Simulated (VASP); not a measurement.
# CaAl15N15 (a cell with a defect) in VASP: a series of runs

The runs below take CaAl15N15 (a cell with a defect) through single point, relaxation of the atoms, with PBE.

Everything below comes from runs of VASP 6.6.1. Logs are shortened: lines on timing, memory, paths and dates and some standing lists are left out, and cuts for length are marked.

**1. The cell of the first run**

The cell holds a defect, 31 atoms: a = 6.260 Å, b = 6.260 Å, c = 10.035 Å, α = 90.00°, β = 90.00°, γ = 120.00°.

**2. Single point, PBE**

INCAR

```
PREC = Accurate ; ENCUT = 520
EDIFF = 1E-6 ; ISMEAR = 0
SIGMA = 0.01 ; LREAL = Auto
LASPH = T ; NELM = 60
ALGO = Normal ; ISIF = 2
LWAVE = F ; LCHARG = F
GGA = PE ; NBANDS = 86
```

KPOINTS

```
Automatic mesh
0
Gamma
  1 1 1
  0.25 0.25 0.25
```

POSCAR

```
CaAl15N15
1.0
    6.2595139128      0.0000000578      0.0000000000
   -3.1297570064      5.4208980350      0.0000000000
    0.0000000000      0.0000000000     10.0348065929
Al Ca N
15 1 15
Direct
    0.3405208970      0.1595444164      0.2463173978
    0.3316114823      0.1689617105      0.7568856824
    0.1658608479      0.3337827937      0.9979852424
    0.3370934708      0.6678189702      0.2471711973
    0.1695407078      0.8252531507      0.4956053310
    0.3307255180      0.6697658906      0.7537681837
    0.1631247478      0.8327314370      1.0009987732
    0.8325764372      0.1631981958      0.2471283362
    0.6751243650      0.3308230631      0.4957346230
    0.8300525028      0.1692851304      0.7538707572
    0.6669927315      0.3366352017      1.0010509384
    0.8330105523      0.6670027247      0.2515671278
    0.6616360545      0.8378754863      0.4988147042
    0.8302267023      0.6706098015      0.7466661362
    0.6658513699      0.8336553599      0.9997063679
    0.1885461998      0.3104307968      0.4968460337
    0.1725629529      0.3288357867      0.1921715939
    0.3332865008      0.1664108037      0.9446934973
    0.1649787288      0.3347113747      0.7137725804
    0.3451074711      0.6924924810      0.4305210494
    0.1642238178      0.8271386900      0.1896390117
    0.3312872682      0.6722277220      0.9438726681
    0.1676484478      0.8398039852      0.6867431279
    0.8066648844      0.1542822641      0.4304435341
    0.6728233920      0.3355603622      0.1896888225
    0.8270580177      0.1679232112      0.9438999053
    0.6613396610      0.3336275531      0.6867082308
    0.8317070725      0.6684870856      0.4423937842
    0.6704298627      0.8298550722      0.1870745201
    0.8311444244      0.6685944500      0.9371403809
    0.6639095812      0.8360083589      0.6907381514
```

Potentials or basis: VASP PAW PBE potentials, release 64 (Al, Ca_sv, N).

Command:

```bash
$ cat potpaw_PBE.64/Al/POTCAR potpaw_PBE.64/Ca_sv/POTCAR potpaw_PBE.64/N/POTCAR > POTCAR
$ mpirun -np 1 vasp_std > vasp.out
```

OUTCAR:

```text
PREC = Accurate
   ENCUT = 520
   EDIFF = 1E-6
   ISMEAR = 0
   LREAL = Auto
   LASPH = T
   NELM = 60
   ISIF = 2
   GGA = PE

 ion  position               nearest neighbor table
   1  0.341  0.160  0.246-  25 1.89  21 1.89  17 1.91  16 3.00  11 3.03   7 3.03   4 3.07   8 3.07
                             5 3.09   9 3.09   3 3.13  12 3.13  12 3.13   8 3.19   4 3.19
   2  0.332  0.169  0.757-  19 1.85  18 1.88  23 1.92  27 1.92   3 3.01  16 3.03  11 3.05   7 3.05
                            10 3.12   6 3.12  14 3.13  14 3.13   6 3.14  10 3.14   9 3.22   5 3.22
   3  0.166  0.334  0.998-  18 1.89  22 1.91  26 1.92  17 1.95   2 3.01  10 3.05   6 3.05   8 3.08
                             4 3.09   7 3.13  11 3.13   1 3.13  15 3.13  15 3.13  11 3.13   7 3.13
   4  0.337  0.668  0.247-  20 1.84  21 1.89  29 1.91  17 1.92   5 3.05  15 3.06   1 3.07  13 3.08
                             7 3.08   3 3.09   8 3.10  12 3.11  12 3.15   8 3.16  16 3.17   1 3.19
   5  0.170  0.825  0.496-  20 1.80  28 1.91  23 1.92  16 2.98  13 3.04   4 3.05  12 3.05   1 3.09
                             9 3.09   6 3.11  14 3.12   9 3.16   2 3.22  13 3.22
   6  0.331  0.670  0.754-  19 1.86  22 1.91  31 1.91  23 1.93   3 3.05   7 3.06  15 3.06   5 3.11
                             2 3.12  13 3.12  14 3.12  10 3.13  10 3.13  14 3.14   2 3.14  16 3.24
   7  0.163  0.833  0.001-  22 1.87  21 1.89  18 1.90  30 1.91   1 3.03   2 3.05   6 3.06   4 3.08
                            12 3.09  11 3.11  15 3.12  14 3.13   3 3.13   3 3.13  15 3.14  11 3.15
   8  0.833  0.163  0.247-  24 1.85  25 1.89  29 1.91  17 1.92   9 3.05  15 3.06   1 3.07  11 3.08
                            13 3.08   3 3.08   4 3.10  12 3.11  12 3.15   4 3.16  16 3.17   1 3.19
   9  0.675  0.331  0.496-  24 1.80  28 1.91  27 1.92  16 2.98  13 3.04  12 3.05   8 3.05   1 3.09
                             5 3.09  10 3.11  14 3.12   5 3.16   2 3.22  13 3.22
  10  0.830  0.169  0.754-  19 1.86  26 1.91  31 1.91  27 1.93   3 3.05  11 3.06  15 3.07   9 3.11
                             2 3.12  14 3.12   6 3.13  13 3.13   6 3.13  14 3.14   2 3.14  16 3.24
  11  0.667  0.337  0.001-  26 1.87  25 1.89  18 1.90  30 1.91   1 3.03   2 3.05  10 3.06   8 3.08
                            12 3.09   7 3.11  15 3.11   3 3.13  14 3.13   3 3.13  15 3.14   7 3.15
  12  0.833  0.667  0.252-  29 1.88  21 1.90  25 1.90  28 1.91   9 3.05   5 3.05   7 3.09  11 3.09
                            13 3.10   4 3.11   8 3.11  15 3.11   1 3.13   1 3.13   8 3.15   4 3.15
  13  0.662  0.838  0.499-  24 1.85  20 1.85  28 1.93  31 1.93   5 3.04   9 3.04   4 3.08   8 3.08
                            14 3.08  12 3.10   6 3.12  10 3.13  16 3.14  16 3.15   9 3.22   5 3.22
  14  0.830  0.671  0.747-  31 1.88  30 1.91  27 1.92  23 1.93  13 3.08  15 3.10   5 3.12   9 3.12
                            10 3.12   6 3.12   7 3.13  11 3.13   2 3.13   2 3.13   6 3.14  10 3.14
  15  0.666  0.834  1.000-  29 1.88  26 1.90  30 1.90  22 1.90   4 3.06   8 3.06   6 3.06  10 3.07
                            14 3.10  12 3.11  11 3.11   7 3.12   3 3.13   3 3.13   7 3.14  11 3.14
  16  0.189  0.310  0.497-  24 2.19  20 2.19  19 2.19   5 2.98   9 2.98   1 3.00   2 3.03  13 3.14
                            13 3.15   8 3.17   4 3.17  10 3.24   6 3.24
  17  0.173  0.329  0.192-   1 1.91   4 1.92   8 1.92   3 1.95
  18  0.333  0.166  0.945-   2 1.88   3 1.89   7 1.90  11 1.90
  19  0.165  0.335  0.714-   2 1.85  10 1.86   6 1.86  16 2.19
  20  0.345  0.692  0.431-   5 1.80   4 1.84  13 1.85  16 2.19
  21  0.164  0.827  0.190-   1 1.89   4 1.89   7 1.89  12 1.90
  22  0.331  0.672  0.944-   7 1.87  15 1.90   6 1.91   3 1.91
  23  0.168  0.840  0.687-   2 1.92   5 1.92  14 1.93   6 1.93
  24  0.807  0.154  0.430-   9 1.80   8 1.85  13 1.85  16 2.19
  25  0.673  0.336  0.190-   1 1.89   8 1.89  11 1.89  12 1.90
  26  0.827  0.168  0.944-  11 1.87  15 1.90  10 1.91   3 1.92
  27  0.661  0.334  0.687-   9 1.92   2 1.92  14 1.92  10 1.93
  28  0.832  0.668  0.442-   9 1.91   5 1.91  12 1.91  13 1.93
  29  0.670  0.830  0.187-  12 1.88  15 1.88   8 1.91   4 1.91
  30  0.831  0.669  0.937-  15 1.90   7 1.91  11 1.91  14 1.91
  31  0.664  0.836  0.691-  14 1.88   6 1.91  10 1.91  13 1.93

  LATTYP: Found a hexagonal cell.
 ALAT       =     6.2595139128
 C/A-ratio  =     1.6031287306

  Lattice vectors:

 A1 = (   6.2595139128,   0.0000000578,   0.0000000000)
 A2 = (  -3.1297570064,   5.4208980350,   0.0000000000)
 A3 = (   0.0000000000,   0.0000000000,  10.0348065929)

Analysis of symmetry for initial positions (statically):
=====================================================================
 Subroutine PRICEL returns:
 Original cell was already a primitive cell.

 Routine SETGRP: Setting up the symmetry group for a
 hexagonal supercell.

 Subroutine GETGRP returns: Found  1 space group operations
 (whereof  1 operations were pure point group operations)
 out of a pool of 24 trial point group operations.

The static configuration has the point symmetry C_1 .

Analysis of symmetry for dynamics (positions and initial velocities):
=====================================================================
 Subroutine PRICEL returns:
[... 113 lines left out ...]

  Shift w.r.t. Gamma in fractional coordinates (k-lattice)
     0.250000000  0.250000000  0.250000000

 Subroutine IBZKPT returns following result:
 ===========================================

 Found      6 irreducible k-points:

 Following reciprocal coordinates:
            Coordinates               Weight
  0.250000  0.250000  0.250000      2.000000
 -0.250000  0.500000  0.250000      2.000000
  0.500000  0.250000  0.250000      2.000000
 -0.250000 -0.250000  0.250000      2.000000
  0.250000  0.500000  0.250000      2.000000
  0.500000 -0.250000  0.250000      2.000000
   k-points           NKPTS =      6   k-points in BZ     NKDIM =      6   number of bands    NBANDS=     86
   number of dos      NEDOS =    301   number of ions     NIONS =     31
   total plane-waves  NPLWV = 184320
   dimension x,y,z NGX =    48 NGY =   48 NGZ =   80
   dimension x,y,z NGXF=    96 NGYF=   96 NGZF=  160
   ions per type =              15   1  15
   NGX,Y,Z   is equivalent  to a cutoff of  12.75, 12.75, 13.25 a.u.
   NGXF,Y,Z  is equivalent  to a cutoff of  25.50, 25.50, 26.51 a.u.
 SYSTEM =  unknown system
   PREC   = accura    normal or accurate (medium, high low for compatibility)
   ISTART =      0    job   : 0-new  1-cont  2-samecut
   ICHARG =      2    charge: 1-file 2-atom 10-const
   ISPIN  =      1    spin polarized calculation?
   LNONCOLLINEAR =      F non collinear calculations
   LSORBIT =      F    spin-orbit coupling
   LASPH  =      T    aspherical Exc in radial PAW
   ENCUT  =  520.0 eV  38.22 Ry    6.18 a.u.  11.64 11.64 18.66*2*pi/ulx,y,z
   NELM   =     60;   NELMIN=  2; NELMDL= -5     # of ELM steps
   EDIFF  = 0.1E-05   stopping-criterion for ELM
   LREAL  =      T    real-space projection
   EDIFFG = 0.1E-04   stopping-criterion for IOM
   NSW    =      0    number of steps for IOM
   IBRION =     -1    ionic relax: 0-MD 1-quasi-New 2-CG
   NFREE  =      0    steps in history (QN), initial steepest desc. (CG)
   ISIF   =      2    stress and relaxation
   ISYM   =      2    0-nonsym 1-usesym 2-fastsym
   POTIM  = 0.5000    time-step for ionic-motion
   TEBEG  =    0.0;   TEEND  =   0.0 temperature during run
   PSTRESS=    0.0 pullay stress
   NELECT =     130.0000    total number of electrons
   NUPDOWN=      -1.0000    fix difference up-down
   EMIN   =  10.00;   EMAX   =-10.00  energy-range for DOS
   EFERMI =   0.00;   METHOD = LEGACY
   ISMEAR =     0;   SIGMA  =   0.01  broadening in eV -4-tet -1-fermi 0-gaus
   EFERMI_NEDOS =   21; number of points for ismear=-14 and -15
   IALGO  =     38    algorithm
   IMIX   =      4    mixing-type and parameters
     AMIX     =   0.40;   BMIX     =  1.00
     AMIX_MAG =   1.60;   BMIX_MAG =  1.00
  volume/ion in A,a.u.               =      10.98        74.12
  Fermi-wavevector in a.u.,A,eV,Ry     =   1.187633  2.244301 19.190645  1.410473
  Thomas-Fermi vector in A             =   2.323780
   LORBIT       =      0    0 simple, 1 ext, 2 COOP (PROOUT), +10 PAW based schemes
   GGA     = PE    functional components
   LHFCALC =     F    Hartree Fock is set to
   AEXX    =    0.0000 exact exchange contribution
   IVDW    =     0    specifies the selected vdW correction
   LEPSILON=     F    determine dielectric tensor
   LRPA    =     F    only Hartree local field effects (RPA)
 non-spin polarized calculation
 Gauss-broadening in eV      SIGMA  =   0.01
  energy-cutoff  :      520.00
  volume of cell :      340.50
 maximum number of plane-waves:      9148
 NGX is ok and might be reduce to    48

 number of electron     130.0000008 magnetization

 Free energy of the ion-electron system (eV)
  ---------------------------------------------------
  ext. energy  EPLUGINS =         0.00000000
  ---------------------------------------------------
  free energy    TOTEN  =      -224.46382147 eV

  energy without entropy =     -224.46382147  energy(sigma->0) =     -224.46382147

 E-fermi :   6.9775     XC(G=0): -10.7960

 val. band max:        6.8962169353   @ k =  -0.2500  -0.2500   0.2500
 cond. band min:       8.8539285361   @ k =  -0.2500  -0.2500   0.2500
 fundamental gap:      1.9577116008
 Fermi energy:         6.9775261875

 k-point     1 :       0.2500    0.2500    0.2500
  band No.  band energies     occupation
      1     -31.4388      2.00000
      2     -12.8491      2.00000
      3     -12.8018      2.00000
      4     -12.6963      2.00000
      5      -8.7202      2.00000
      6      -8.3071      2.00000
[... 469 lines left out ...]
     76      12.4050      0.00000
     77      12.4680      0.00000
 [bands above 77 left out]

------------------------ aborting loop because EDIFF is reached ----------------------------------------

  FORCE on cell =-STRESS in cart. coord.  units (eV):
  Direction    XX          YY          ZZ          XY          YZ          ZX
  --------------------------------------------------------------------------------------
  -------------------------------------------------------------------------------------
  Total        8.3670801      5.5820730     12.7069144     -2.5527768      1.2496762     -2.0796374
  in kB       39.3698404     26.2654737     59.7901759    -12.0116474      5.8801338     -9.7853721
  external PRESSURE =      41.8084966 kB  Pullay stress =       0.0000000 kB

 VOLUME and BASIS-vectors are now :
 -----------------------------------------------------------------------------
  energy-cutoff  :      520.00
  volume of cell :      340.50
      direct lattice vectors                 reciprocal lattice vectors
     6.259513913  0.000000058  0.000000000     0.159756813  0.092235641  0.000000000
    -3.129757006  5.420898035  0.000000000    -0.000000002  0.184471279  0.000000000
     0.000000000  0.000000000 10.034806593     0.000000000  0.000000000  0.099653141

 POSITION                                       TOTAL-FORCE (eV/Angst)
 -----------------------------------------------------------------------------------
      1.63216      0.86487      2.47175         0.121308     -0.071649     -0.067492
      1.54692      0.91592      7.59520         0.129090     -0.062719      0.006866
     -0.00645      1.80940     10.01459        -0.116947      0.065121     -0.068498
      0.01993      3.62018      2.48032         0.121429     -0.016938      0.003405
     -1.52160      4.47361      4.97330         0.128573      0.059035      0.164407
     -0.02602      3.63073      7.56392         0.072218     -0.075874      0.000518
[... 23 lines left out ...]
      3.11002      3.62438      9.40402         0.161276     -0.090971     -0.006960
      1.53925      4.53192      6.93142        -0.159179      0.104399     -0.136570
 -----------------------------------------------------------------------------------
    total drift:                               -0.004049      0.001281     -0.010146

  FREE ENERGIE OF THE ION-ELECTRON SYSTEM (eV)
  ---------------------------------------------------
  free  energy   TOTEN  =      -224.4638214686 eV

  energy  without entropy=     -224.4638214686  energy(sigma->0) =     -224.46382147
```

Run time: 3.5 min. Hardware: 1 thread of Intel Xeon 6975P-C (Granite Rapids), shared host; peak memory 0.48 GiB.

What came out:

| Property | Result |
| --- | --- |
| Free energy | -224.4638 eV |
| Pressure | 4.2 GPa |
| Largest force | 0.395 eV/Å |
| Band gap on the k mesh | 1.96 eV |

Forces on the atoms (eV/Å):
```
Al   0.121 -0.072 -0.067
Al   0.129 -0.063  0.007
Al  -0.117  0.065 -0.068
Al   0.121 -0.017  0.003
Al   0.129  0.059  0.164
Al   0.072 -0.076  0.001
Al  -0.116  0.075 -0.006
Al   0.094 -0.090 -0.003
Al   0.006 -0.139  0.153
Al   0.105 -0.031 -0.010
Al  -0.119  0.058 -0.010
Al   0.096 -0.061 -0.101
Al  -0.181  0.103  0.057
Al   0.159 -0.091  0.043
Al  -0.119  0.062  0.004
Ca  -0.224  0.143 -0.292
N   -0.186  0.030  0.170
N    0.191 -0.102  0.072
N   -0.180  0.120  0.029
N    0.203 -0.171  0.099
N   -0.131  0.127 -0.033
N    0.221 -0.101 -0.017
N   -0.138  0.012  0.090
N    0.258 -0.075  0.095
N   -0.170  0.078 -0.040
N    0.209 -0.100 -0.009
N   -0.107  0.054  0.112
N   -0.180  0.104 -0.286
N   -0.149  0.086 -0.012
N    0.161 -0.091 -0.007
N   -0.159  0.104 -0.137
```

Levels at points of the mesh, in eV from the valence-band top:
```tsv
k point	band 63	band 64	band 65	band 66	band 67	band 68
(0.25, 0.25, 0.25)	-1.21	-0.99	0.00	1.96	2.86	4.17
```

Caveat: the k points lie up to 0.58 Å⁻¹ apart.

(Part 1 of 3 ends here.)
